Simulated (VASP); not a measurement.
# GaOs4 (I4/mmm) in VASP: single point with PBE

Aim: the single point of GaOs4 with PBE.

Program: VASP 6.6.1. These are calculated values, not measurements. Logs are shortened: lines on timing, memory, paths and dates and some standing lists are left out, and cuts for length are marked.

### Step 1. The cell of the first run

The structure is tetragonal, space group I4/mmm (No. 139). Conventional cell: a = 4.953 Å, b = 4.953 Å, c = 8.200 Å, α = 90.00°, β = 90.00°, γ = 90.00°. Within 3.6 Å of Ga (site symmetry 4/mmm) lie 8 Os at 2.70 Å. Within 3.3 Å of Os (site symmetry 2/m) lie 4 Os at 2.48 Å and 2 Ga at 2.70 Å.

The cell was generated, and may not be a known phase.

### Step 2. Single point, PBE

INCAR

```
ALGO     = Normal         # electronic algorithm
EDIFF    = 1E-6           # SCF threshold, eV
ENCUT    = 600            # plane-wave cutoff, eV
GGA      = PE             # functional
GGA_COMPAT= F            
ISIF     = 2              # what is computed and relaxed
ISMEAR   = 0              # smearing method
LASPH    = T              # aspherical terms in the spheres
LCHARG   = F              # write CHGCAR
LREAL    = F              # projectors in reciprocal space
LWAVE    = F              # write WAVECAR
NBANDS   = 30             # bands
NELM     = 120            # most SCF steps
PREC     = Accurate       # precision mode
SIGMA    = 0.2            # smearing width, eV
```

KPOINTS

```
k-points
0
Gamma
  4 4 4
```

POSCAR

```
GaOs4
1.0
   -2.4766626237      2.4766626237      4.1002167116
    2.4766626237     -2.4766626237      4.1002167116
    2.4766626237      2.4766626237     -4.1002167116
Ga Os
1 4
Direct
    0.0000000000      0.0000000000      0.0000000000
    0.5000000000      0.5000000000      0.5000000000
    0.0000000000      0.0000000000      0.5000000000
    0.5000000000      0.0000000000      0.0000000000
    0.0000000000      0.5000000000      0.0000000000
```

Potentials or basis: VASP PAW PBE potentials, release 64 (Ga_d, Os).

Launch:

```bash
cat potpaw_PBE.64/Ga_d/POTCAR potpaw_PBE.64/Os/POTCAR > POTCAR
mpirun -np 1 vasp_std > vasp.out
```

OUTCAR:

```text
EDIFF = 1E-6
   ENCUT = 600
   GGA = PE
   ISIF = 2
   ISMEAR = 0
   LASPH = T
   LREAL = F
   NELM = 120
   PREC = Accurate

 ion  position               nearest neighbor table
   1  0.000  0.000  0.000-   2 2.70   3 2.70   4 2.70   5 2.70   3 2.70   5 2.70   4 2.70   2 2.70

   2  0.500  0.500  0.500-   4 2.48   5 2.48   4 2.48   5 2.48   1 2.70   1 2.70
   3  0.000  0.000  0.500-   4 2.48   5 2.48   5 2.48   4 2.48   1 2.70   1 2.70
   4  0.500  0.000  0.000-   2 2.48   3 2.48   2 2.48   3 2.48   1 2.70   1 2.70
   5  0.000  0.500  0.000-   2 2.48   3 2.48   3 2.48   2 2.48   1 2.70   1 2.70

  LATTYP: Found a body centered tetragonal cell.
 ALAT       =     4.9533252474
 C/A-ratio  =     1.6555410787

  Lattice vectors:

 A1 = (  -2.4766626237,   2.4766626237,   4.1002167116)
 A2 = (   2.4766626237,  -2.4766626237,   4.1002167116)
 A3 = (   2.4766626237,   2.4766626237,  -4.1002167116)

Analysis of symmetry for initial positions (statically):
=====================================================================
 Subroutine PRICEL returns:
 Original cell was already a primitive cell.

 Routine SETGRP: Setting up the symmetry group for a
 body centered tetragonal supercell.

 Subroutine GETGRP returns: Found 16 space group operations
 (whereof 16 operations were pure point group operations)
 out of a pool of 16 trial point group operations.

The static configuration has the point symmetry D_4h.

Analysis of symmetry for dynamics (positions and initial velocities):
=====================================================================
 Subroutine PRICEL returns:
 Original cell was already a primitive cell.

 Routine SETGRP: Setting up the symmetry group for a
 body centered tetragonal supercell.

 Subroutine GETGRP returns: Found 16 space group operations
 (whereof 16 operations were pure point group operations)
 out of a pool of 16 trial point group operations.

The dynamic configuration has the point symmetry D_4h.

 Subroutine INISYM returns: Found 16 space group operations
 (whereof 16 operations are pure point group operations),
 and found     1 'primitive' translations

----------------------------------------------------------------------------------------

[... 84 lines left out ...]
   ENCUT  =  600.0 eV  44.10 Ry    6.64 a.u.  10.77 10.77 10.77*2*pi/ulx,y,z
   NELM   =    120;   NELMIN=  2; NELMDL= -5     # of ELM steps
   EDIFF  = 0.1E-05   stopping-criterion for ELM
   LREAL  =      F    real-space projection
   EDIFFG = 0.1E-04   stopping-criterion for IOM
   NSW    =      0    number of steps for IOM
   IBRION =     -1    ionic relax: 0-MD 1-quasi-New 2-CG
   NFREE  =      0    steps in history (QN), initial steepest desc. (CG)
   ISIF   =      2    stress and relaxation
   ISYM   =      2    0-nonsym 1-usesym 2-fastsym
   POTIM  = 0.5000    time-step for ionic-motion
   TEBEG  =    0.0;   TEEND  =   0.0 temperature during run
   PSTRESS=    0.0 pullay stress
   NELECT =      45.0000    total number of electrons
   NUPDOWN=      -1.0000    fix difference up-down
   EMIN   =  10.00;   EMAX   =-10.00  energy-range for DOS
   EFERMI =   0.00;   METHOD = LEGACY
   ISMEAR =     0;   SIGMA  =   0.20  broadening in eV -4-tet -1-fermi 0-gaus
   EFERMI_NEDOS =   21; number of points for ismear=-14 and -15
   IALGO  =     38    algorithm
   IMIX   =      4    mixing-type and parameters
     AMIX     =   0.40;   BMIX     =  1.00
     AMIX_MAG =   1.60;   BMIX_MAG =  1.00
  volume/ion in A,a.u.               =      20.12       135.78
  Fermi-wavevector in a.u.,A,eV,Ry     =   1.252023  2.365980 21.327957  1.567561
  Thomas-Fermi vector in A             =   2.385943
   LORBIT       =      0    0 simple, 1 ext, 2 COOP (PROOUT), +10 PAW based schemes
   GGA     = PE    functional components
   LHFCALC =     F    Hartree Fock is set to
   AEXX    =    0.0000 exact exchange contribution
   IVDW    =     0    specifies the selected vdW correction
   LEPSILON=     F    determine dielectric tensor
   LRPA    =     F    only Hartree local field effects (RPA)
 non-spin polarized calculation
 Gauss-broadening in eV      SIGMA  =   0.20
  energy-cutoff  :      600.00
  volume of cell :      100.60
 maximum number of plane-waves:      3366
 NGX is ok and might be reduce to    48

 number of electron      45.0000006 magnetization

 Free energy of the ion-electron system (eV)
  ---------------------------------------------------
  ext. energy  EPLUGINS =         0.00000000
  ---------------------------------------------------
  free energy    TOTEN  =       -40.57987261 eV

  energy without entropy =      -40.48611528  energy(sigma->0) =      -40.53299394

 E-fermi :   4.7028     XC(G=0): -11.3049

 val. band max:        4.6489489605   @ k =  -0.2500   0.2500   0.0000
 cond. band min:       4.7070403836   @ k =   0.5000   0.5000   0.0000
 fundamental gap:      0.0580914232
 Fermi energy:         4.7028080223

 k-point     1 :       0.0000    0.0000    0.0000
  band No.  band energies     occupation
      1      -9.9070      2.00000
      2      -9.9070      2.00000
      3      -9.8888      2.00000
      4      -9.8281      2.00000
      5      -9.8076      2.00000
      6      -4.8675      2.00000
[... 418 lines left out ...]
     29      10.4539      0.00000
     30      11.3957      0.00000

------------------------ aborting loop because EDIFF is reached ----------------------------------------

  FORCE on cell =-STRESS in cart. coord.  units (eV):
  Direction    XX          YY          ZZ          XY          YZ          ZX
  --------------------------------------------------------------------------------------
  -------------------------------------------------------------------------------------
  Total        0.0183588      0.0183588     -0.1671647      0.0000000     -0.0000000      0.0000000
  in kB        0.2923852      0.2923852     -2.6622864      0.0000000     -0.0000000      0.0000000
  external PRESSURE =      -0.6925053 kB  Pullay stress =       0.0000000 kB

 VOLUME and BASIS-vectors are now :
 -----------------------------------------------------------------------------
  energy-cutoff  :      600.00
  volume of cell :      100.60
      direct lattice vectors                 reciprocal lattice vectors
    -2.476662624  2.476662624  4.100216712     0.000000000  0.201884583  0.121944774
     2.476662624 -2.476662624  4.100216712     0.201884583  0.000000000  0.121944774
     2.476662624  2.476662624 -4.100216712     0.201884583  0.201884583  0.000000000

 POSITION                                       TOTAL-FORCE (eV/Angst)
 -----------------------------------------------------------------------------------
      0.00000      0.00000      0.00000        -0.000000      0.000000      0.000000
      1.23833      1.23833      2.05011         0.000000      0.000000      0.000000
      1.23833      1.23833     -2.05011        -0.000000      0.000000     -0.000000
     -1.23833      1.23833      2.05011        -0.000000     -0.000000      0.000000
      1.23833     -1.23833      2.05011         0.000000      0.000000     -0.000000
 -----------------------------------------------------------------------------------
    total drift:                                0.000000      0.000000     -0.000000

  FREE ENERGIE OF THE ION-ELECTRON SYSTEM (eV)
  ---------------------------------------------------
  free  energy   TOTEN  =       -40.5798726093 eV

  energy  without entropy=      -40.4861152804  energy(sigma->0) =      -40.53299394
```

Run time: 69 s. Hardware: 1 thread of Intel Xeon 8481C, shared host; peak memory 0.33 GiB.

Results:

- Free energy: -40.5799 eV
- Pressure: -0.1 GPa
- Band gap on the k mesh: zero (an odd number of electrons rules out a gap without spin polarisation)

Stress tensor (GPa, compression positive):
```
 0.03  0.00  0.00
 0.00  0.03  0.00
 0.00  0.00 -0.27
```

Levels at points of the mesh, in eV from the Fermi level:
```tsv
k point	band 18	band 19	band 20	band 21	band 22	band 23	band 24	band 25	band 26	band 27
(0.00, 0.00, 0.00)	-0.59	-0.26	-0.26	-0.17	0.93	0.93	1.23	1.23	1.67	1.83
(0.50, 0.00, 0.00)	-1.81	-1.53	-1.40	-1.18	-0.45	-0.37	0.94	0.96	1.48	1.50
(0.50, 0.50, 0.00)	-2.16	-2.02	-1.41	-1.41	-1.20	-1.01	-0.78	-0.78	-0.48	-0.42
(0.50, 0.50, 0.50)	-1.96	-0.61	-0.61	0.09	0.66	0.75	1.12	1.12	1.72	1.88
```

Caveat: the k points lie up to 0.37 Å⁻¹ apart, too coarse for converged energies and pressures of a metal; spin-orbit coupling is left out, which moves the levels of the heavy elements.

The gap in the log of VASP goes by the Fermi energy; the results here count the filled bands.